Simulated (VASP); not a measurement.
Ir: elastic constants with PBE

The system is Ir.

```xyz
1
Lattice="0.0000 1.9112 1.9112 1.9112 0.0000 1.9112 1.9112 1.9112 0.0000" Properties=species:S:1:pos:R:3 pbc="T T T"
Ir    0.0000    0.0000    0.0000
```

| Quantity | Value |
| --- | --- |
| Program | VASP 6.6.1 |
| Task | elastic constants |
| Functional | PBE |
| Potentials or basis | VASP PAW PBE potentials, release 64 (Ir) |
| Cutoff | 600 eV |
| k mesh | 20 × 20 × 20 |
| Occupations | fermi-dirac, width 0.15 eV |
| Spin | no spin polarisation |
| Dipole correction | no |
| Ions in elastic constants | relaxed |
| Further INCAR settings | ALGO = Normal; EDIFF = 1e-08; NBANDS = 10; IBRION = 6; POTIM = 0.015; NSW = 1; ISIF = 3 |

```
Elastic constants C11, C12, C44 : 685, 295, 296 GPa
Voigt bulk modulus              : 425 GPa
```

Elastic tensor in Voigt notation (GPa, in the Cartesian axes of the cell as first typed):
```
685 295 295   0   0   0
295 685 295   0   0   0
295 295 685   0   0   0
  0   0   0 296   0   0
  0   0   0   0 296   0
  0   0   0   0   0 296
```

Clamped-ion elastic tensor (GPa):
```
685 295 295   0   0   0
295 685 295   0   0   0
295 295 685   0   0   0
  0   0   0 296   0   0
  0   0   0   0 296   0
  0   0   0   0   0 296
```

Run time: 10 min on 1 thread of Intel(R) Xeon(R) 6975P-C (Granite Rapids), with other jobs on the host, peak memory 0.74 GiB.

Note on the elastic constants: the cell is under a pressure of 15.8 GPa, the mean of the first three numbers on OUTCAR's first "in kB" line. By the convention of its IBRION = 6 tables, VASP leaves the pressure out of the nine constants of the upper-left block (C11, C12, …, C33). The slopes of stress against strain, which give the moduli and decide stability, include it. So 15.8 GPa was added to those nine, and the others, such as C44, are unchanged. That makes C11 685 GPa in place of 669, and the Voigt bulk modulus 425 GPa in place of 409.

Caveat: the cell is under stress, which shifts elastic constants.
